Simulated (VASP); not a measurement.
# ZnPd4F3 (P4/mmm) in VASP: relaxation of cell and atoms with PBE

Aim: the relaxation of cell and atoms of ZnPd4F3 with PBE.

Program: VASP 6.6.1. These are calculated values, not measurements. Logs are shortened: lines on timing, memory, paths and dates and some standing lists are left out, and cuts for length are marked.

## Step 1: The cell of the first run

It takes space group P4/mmm (No. 123, tetragonal). The conventional cell has a = 4.466 Å, b = 4.466 Å, c = 5.723 Å, α = 90.00°, β = 90.00°, γ = 90.00°. Within 3.5 Å of Zn (site symmetry 4/mmm) lie 8 Pd at 2.63 Å and 10 F at 2.86 to 3.49 Å. Within 3.0 Å of Pd (site symmetry 2mm) lie 4 F at 2.23 to 2.67 Å and 2 Zn at 2.63 Å and 2 Pd at 2.80 to 2.93 Å. F (site symmetry 4/mmm) has 8 Pd at 2.67 Å and 2 Zn at 2.86 Å and 8 F at 3.44 Å within 3.5 Å. F (site symmetry 4mm) has 4 Pd at 2.23 Å and 2 F at 2.74 to 2.99 Å within 3.0 Å.

The cell was generated, and may not be a known phase.

## Step 2: Relaxation of cell and atoms, PBE

Contents of INCAR:

```
SYSTEM = ZnPd4F3
PREC     = Accurate       ! precision mode
ENCUT    = 600            ! plane-wave cutoff, eV
EDIFF    = 1E-7           ! SCF threshold, eV
ISMEAR   = 0              ! smearing method
SIGMA    = 0.1            ! smearing width, eV
LREAL    = .FALSE.        ! projectors in reciprocal space
LASPH    = .TRUE.         ! aspherical terms in the spheres
NELM     = 60             ! most SCF steps
ALGO     = Normal         ! electronic algorithm
ISIF     = 3              ! what is computed and relaxed
LWAVE    = .FALSE.        ! write WAVECAR
LCHARG   = .FALSE.        ! write CHGCAR
GGA      = PE             ! functional
IBRION   = 2              ! ionic algorithm
NSW      = 100            ! ionic steps
EDIFFG   = -0.01          ! ionic threshold
```

Contents of KPOINTS:

```
Automatic mesh
0
G
  8 8 6
  0 0 0
```

Contents of POSCAR:

```
ZnPd4F3
1.0
    4.4659039610      0.0000000000      0.0000000000
    0.0000000000      4.4659039610      0.0000000000
    0.0000000000      0.0000000000      5.7225530132
Zn Pd F
1 4 3
Direct
    0.0000000000      0.0000000000      0.5000000000
    0.0000000000      0.5000000000      0.7443985885
    0.5000000000      0.0000000000      0.7443985885
    0.0000000000      0.5000000000      0.2556014115
    0.5000000000      0.0000000000      0.2556014115
    0.0000000000      0.0000000000      0.0000000000
    0.5000000000      0.5000000000      0.7608119201
    0.5000000000      0.5000000000      0.2391880799
```

Potentials or basis: VASP PAW PBE potentials, release 64 (Zn, Pd, F).

Command:

```console
cat potpaw_PBE.64/Zn/POTCAR potpaw_PBE.64/Pd/POTCAR potpaw_PBE.64/F/POTCAR > POTCAR
mpirun -np 1 vasp_std > vasp.out
```

OUTCAR:

```text
SYSTEM = ZnPd4F3
   PREC = Accurate
   ENCUT = 600
   EDIFF = 1E-7
   ISMEAR = 0
   LREAL = .FALSE.
   LASPH = .TRUE.
   NELM = 60
   ISIF = 3
   GGA = PE
   IBRION = 2
   NSW = 100
   EDIFFG = -0.01

 ion  position               nearest neighbor table
   1  0.000  0.000  0.500-   2 2.63   3 2.63   4 2.63   5 2.63   2 2.63   4 2.63   3 2.63   5 2.63

   2  0.000  0.500  0.744-   7 2.23   7 2.23   1 2.63   1 2.63   6 2.67   6 2.67   4 2.80   4 2.93
                             3 3.16   3 3.16   3 3.16   3 3.16
   3  0.500  0.000  0.744-   7 2.23   7 2.23   1 2.63   1 2.63   6 2.67   6 2.67   5 2.80   5 2.93
                             2 3.16   2 3.16   2 3.16   2 3.16
   4  0.000  0.500  0.256-   8 2.23   8 2.23   1 2.63   1 2.63   6 2.67   6 2.67   2 2.80   2 2.93
                             5 3.16   5 3.16   5 3.16   5 3.16
   5  0.500  0.000  0.256-   8 2.23   8 2.23   1 2.63   1 2.63   6 2.67   6 2.67   3 2.80   3 2.93
                             4 3.16   4 3.16   4 3.16   4 3.16
   6  0.000  0.000  0.000-   2 2.67   3 2.67   4 2.67   5 2.67   2 2.67   4 2.67   3 2.67   5 2.67

   7  0.500  0.500  0.761-   2 2.23   3 2.23   3 2.23   2 2.23
   8  0.500  0.500  0.239-   4 2.23   5 2.23   5 2.23   4 2.23

  LATTYP: Found a simple tetragonal cell.
 ALAT       =     4.4659039610
 C/A-ratio  =     1.2813873883

  Lattice vectors:

 A1 = (   4.4659039610,   0.0000000000,   0.0000000000)
 A2 = (   0.0000000000,   4.4659039610,   0.0000000000)
 A3 = (   0.0000000000,   0.0000000000,   5.7225530132)

Analysis of symmetry for initial positions (statically):
=====================================================================
 Subroutine PRICEL returns:
 Original cell was already a primitive cell.

 Routine SETGRP: Setting up the symmetry group for a
 simple tetragonal supercell.

 Subroutine GETGRP returns: Found 16 space group operations
 (whereof 16 operations were pure point group operations)
 out of a pool of 16 trial point group operations.

The static configuration has the point symmetry D_4h.

Analysis of symmetry for dynamics (positions and initial velocities):
=====================================================================
 Subroutine PRICEL returns:
 Original cell was already a primitive cell.

 Routine SETGRP: Setting up the symmetry group for a
 simple tetragonal supercell.

 Subroutine GETGRP returns: Found 16 space group operations
 (whereof 16 operations were pure point group operations)
 out of a pool of 16 trial point group operations.

The dynamic configuration has the point symmetry D_4h.

 Subroutine INISYM returns: Found 16 space group operations
 (whereof 16 operations are pure point group operations),
 and found     1 'primitive' translations

----------------------------------------------------------------------------------------

                                     Primitive cell

  volume of cell :     114.1323

  direct lattice vectors                    reciprocal lattice vectors
     4.465903961  0.000000000  0.000000000     0.223918832  0.000000000  0.000000000
     0.000000000  4.465903961  0.000000000     0.000000000  0.223918832  0.000000000
     0.000000000  0.000000000  5.722553013     0.000000000  0.000000000  0.174747180

  length of vectors
     4.465903961  4.465903961  5.722553013     0.223918832  0.223918832  0.174747180

  position of ions in fractional coordinates (direct lattice)
     0.000000000  0.000000000  0.500000000
     0.000000000  0.500000000  0.744398588
     0.500000000  0.000000000  0.744398588
     0.000000000  0.500000000  0.255601412
     0.500000000  0.000000000  0.255601412
     0.000000000  0.000000000  0.000000000
     0.500000000  0.500000000  0.760811920
     0.500000000  0.500000000  0.239188080

  ion indices of the primitive-cell ions
   primitive index   ion index
                 1           1
                 2           2
                 3           3
                 4           4
                 5           5
                 6           6
                 7           7
                 8           8

----------------------------------------------------------------------------------------

 KPOINTS: Automatic mesh

Automatic generation of k-mesh.
 Grid dimensions read from file:
 generate k-points for:    8    8    6

 Generating k-lattice:

  Cartesian coordinates                     Fractional coordinates (reciprocal lattice)
     0.027989854  0.000000000  0.000000000     0.125000000  0.000000000  0.000000000
     0.000000000  0.027989854  0.000000000     0.000000000  0.125000000  0.000000000
     0.000000000  0.000000000  0.029124530     0.000000000  0.000000000  0.166666667

  Length of vectors
     0.027989854  0.027989854  0.029124530

  Shift w.r.t. Gamma in fractional coordinates (k-lattice)
     0.000000000  0.000000000  0.000000000

 Subroutine IBZKPT returns following result:
 ===========================================

 Found     60 irreducible k-points:

 Following reciprocal coordinates:
            Coordinates               Weight
  0.000000  0.000000  0.000000      1.000000
  0.125000  0.000000  0.000000      4.000000
  0.250000  0.000000  0.000000      4.000000
  0.375000  0.000000  0.000000      4.000000
  0.500000  0.000000  0.000000      2.000000
  0.125000  0.125000  0.000000      4.000000
[... 16 lines left out ...]
  0.375000  0.125000  0.166667     16.000000
  0.500000  0.125000  0.166667      8.000000
 [... further k-points ...]
   k-points           NKPTS =     60   k-points in BZ     NKDIM =     60   number of bands    NBANDS=     43
   number of dos      NEDOS =    301   number of ions     NIONS =      8
   total plane-waves  NPLWV =  62208
   dimension x,y,z NGX =    36 NGY =   36 NGZ =   48
   dimension x,y,z NGXF=    72 NGYF=   72 NGZF=   96
   ions per type =               1   4   3
   NGX,Y,Z   is equivalent  to a cutoff of  13.40, 13.40, 13.94 a.u.
   NGXF,Y,Z  is equivalent  to a cutoff of  26.80, 26.80, 27.89 a.u.
 SYSTEM =  ZnPd4F3
   PREC   = accura    normal or accurate (medium, high low for compatibility)
   ISTART =      0    job   : 0-new  1-cont  2-samecut
   ICHARG =      2    charge: 1-file 2-atom 10-const
   ISPIN  =      1    spin polarized calculation?
   LNONCOLLINEAR =      F non collinear calculations
   LSORBIT =      F    spin-orbit coupling
   LASPH  =      T    aspherical Exc in radial PAW
   ENCUT  =  600.0 eV  44.10 Ry    6.64 a.u.   8.92  8.92 11.43*2*pi/ulx,y,z
   NELM   =     60;   NELMIN=  2; NELMDL= -5     # of ELM steps
   EDIFF  = 0.1E-06   stopping-criterion for ELM
   LREAL  =      F    real-space projection
   EDIFFG = -.1E-01   stopping-criterion for IOM
   NSW    =    100    number of steps for IOM
   IBRION =      2    ionic relax: 0-MD 1-quasi-New 2-CG
   NFREE  =      1    steps in history (QN), initial steepest desc. (CG)
   ISIF   =      3    stress and relaxation
   ISYM   =      2    0-nonsym 1-usesym 2-fastsym
   POTIM  = 0.5000    time-step for ionic-motion
   TEBEG  =    0.0;   TEEND  =   0.0 temperature during run
   PSTRESS=    0.0 pullay stress
   NELECT =      73.0000    total number of electrons
   NUPDOWN=      -1.0000    fix difference up-down
   EMIN   =  10.00;   EMAX   =-10.00  energy-range for DOS
   EFERMI =   0.00;   METHOD = LEGACY
   ISMEAR =     0;   SIGMA  =   0.10  broadening in eV -4-tet -1-fermi 0-gaus
   EFERMI_NEDOS =   21; number of points for ismear=-14 and -15
   IALGO  =     38    algorithm
   IMIX   =      4    mixing-type and parameters
     AMIX     =   0.40;   BMIX     =  1.00
     AMIX_MAG =   1.60;   BMIX_MAG =  1.00
  volume/ion in A,a.u.               =      14.27        96.28
  Fermi-wavevector in a.u.,A,eV,Ry     =   1.410521  2.665498 27.069740  1.989570
  Thomas-Fermi vector in A             =   2.532466
   LORBIT       =      0    0 simple, 1 ext, 2 COOP (PROOUT), +10 PAW based schemes
   GGA     = PE    functional components
   LHFCALC =     F    Hartree Fock is set to
   AEXX    =    0.0000 exact exchange contribution
   IVDW    =     0    specifies the selected vdW correction
   LEPSILON=     F    determine dielectric tensor
   LRPA    =     F    only Hartree local field effects (RPA)
 conjugate gradient relaxation of ions
 non-spin polarized calculation
 Gauss-broadening in eV      SIGMA  =   0.10
  energy-cutoff  :      600.00
  volume of cell :      114.13
 maximum number of plane-waves:      3840
 NGX is ok and might be reduce to    36

--------------------------------------- Ionic step        1  -------------------------------------------

 number of electron      73.0000013 magnetization

 Free energy of the ion-electron system (eV)
  ---------------------------------------------------
  ext. energy  EPLUGINS =         0.00000000
  ---------------------------------------------------
  free energy    TOTEN  =       -31.03643396 eV

  energy without entropy =      -31.01168663  energy(sigma->0) =      -31.02406030

------------------------ aborting loop because EDIFF is reached ----------------------------------------

  FORCE on cell =-STRESS in cart. coord.  units (eV):
  Direction    XX          YY          ZZ          XY          YZ          ZX
  --------------------------------------------------------------------------------------
  -------------------------------------------------------------------------------------
  Total       -0.2256251     -0.2256251     -0.3812968      0.0000000      0.0000000      0.0000000
  in kB       -3.1673014     -3.1673014     -5.3526039      0.0000000      0.0000000      0.0000000
  external PRESSURE =      -3.8957356 kB  Pullay stress =       0.0000000 kB
[... 153 lines left out ...]
  energy  without entropy=      -31.0139539851  energy(sigma->0) =      -31.02605959

--------------------------------------- Ionic step        5  -------------------------------------------

 number of electron      73.0000019 magnetization

 Free energy of the ion-electron system (eV)
  ---------------------------------------------------
  ext. energy  EPLUGINS =         0.00000000
  ---------------------------------------------------
  free energy    TOTEN  =       -31.03876526 eV

  energy without entropy =      -31.01514167  energy(sigma->0) =      -31.02695346

 E-fermi :   4.9629     XC(G=0): -11.4584

 val. band max:        4.9562796304   @ k =   0.0000   0.0000   0.1667
 cond. band min:       4.9930335636   @ k =   0.3750   0.2500   0.1667
 fundamental gap:      0.0367539332
 Fermi energy:         4.9628507489

 k-point     1 :       0.0000    0.0000    0.0000
  band No.  band energies     occupation
      1     -18.9445      2.00000
      2     -18.7472      2.00000
      3     -17.0500      2.00000
      4      -1.2917      2.00000
      5      -1.1986      2.00000
      6      -1.1951      2.00000
[... 1093 lines left out ...]
     42       9.8345      0.00000
     43      10.8588      0.00000

 [... further k-points ...]

------------------------ aborting loop because EDIFF is reached ----------------------------------------

  FORCE on cell =-STRESS in cart. coord.  units (eV):
  Direction    XX          YY          ZZ          XY          YZ          ZX
  --------------------------------------------------------------------------------------
  -------------------------------------------------------------------------------------
  Total       -0.0356506     -0.0356506      0.0558468      0.0000000      0.0000000      0.0000000
  in kB       -0.5034143     -0.5034143      0.7885995      0.0000000      0.0000000      0.0000000
  external PRESSURE =      -0.0727430 kB  Pullay stress =       0.0000000 kB
[... 23 lines left out ...]
  FREE ENERGIE OF THE ION-ELECTRON SYSTEM (eV)
  ---------------------------------------------------
  free  energy   TOTEN  =       -31.0387652579 eV

  energy  without entropy=      -31.0151416700  energy(sigma->0) =      -31.02695346

 reached required accuracy - stopping structural energy minimisation
```

Wall time 30 min (1 thread of Intel Xeon 8259CL, shared host); peak memory 0.47 GiB.

What came out:

* Free energy: -31.0388 eV
* Relaxed volume: 14.18 Å³/atom
* Relaxed cell: a = 4.469 Å, b = 4.469 Å, c = 5.681 Å, α = 90.00°, β = 90.00°, γ = 90.00°
* Space group after relaxing (to 0.1 Å): P4/mmm (No. 123)
* Energy gained by relaxing: 0.3 meV/atom
* Ionic steps: 5
* Pressure after relaxing: 0.0 GPa
* Largest force after relaxing: 0.008 eV/Å
* Band gap on the k mesh: zero (an odd number of electrons rules out a gap without spin polarisation)

Forces in eV/Å, atoms in the order of the input:
```
Zn   0.000  0.000  0.000
Pd   0.000  0.000 -0.008
Pd   0.000  0.000 -0.008
Pd   0.000  0.000  0.008
Pd   0.000  0.000  0.008
F    0.000  0.000  0.000
F    0.000  0.000 -0.003
F    0.000  0.000  0.003
```

The path:
| step | energy change (eV) | largest force (eV/Å) | pressure (GPa) | volume (Å³) |
| --- | --- | --- | --- | --- |
| 1 | 0.0000 | 0.0665 | -0.39 | 114.13 |
| 2 | -0.0011 | 0.0533 | 0.10 | 113.56 |
| 3 | -0.0011 | 0.0520 | 0.14 | 113.51 |
| 4 | -0.0017 | 0.0397 | 0.10 | 113.50 |
| 5 | -0.0023 | 0.0076 | -0.01 | 113.46 |

Final structure:
```
CELL_PARAMETERS angstrom
4.46893 0.00000 0.00000
0.00000 4.46893 0.00000
0.00000 0.00000 5.68127
ATOMIC_POSITIONS crystal
Zn 0.00000 0.00000 0.50000
Pd 0.00000 0.50000 0.74530
Pd 0.50000 0.00000 0.74530
Pd 0.00000 0.50000 0.25470
Pd 0.50000 0.00000 0.25470
F 0.00000 0.00000 0.00000
F 0.50000 0.50000 0.75764
F 0.50000 0.50000 0.24236
```

Levels at points of the mesh, in eV from the Fermi level:
```csv
k point,band 35,band 36,band 37,band 38,band 39,band 40
"(0.00, 0.00, 0.00)",-0.44,-0.29,-0.19,0.22,2.61,4.18
"(0.50, 0.00, 0.00)",-0.38,-0.27,0.16,0.76,1.26,4.44
"(0.50, 0.50, 0.00)",-0.13,-0.11,0.77,0.77,2.47,2.47
"(0.00, 0.00, 0.50)",-0.45,-0.45,-0.25,-0.23,0.12,4.74
"(0.50, 0.00, 0.50)",-0.79,-0.43,-0.29,0.37,1.53,2.79
"(0.50, 0.50, 0.50)",-0.16,0.35,0.35,1.73,2.40,2.58
```

The gap in the log of VASP goes by the Fermi energy; the results here count the filled bands.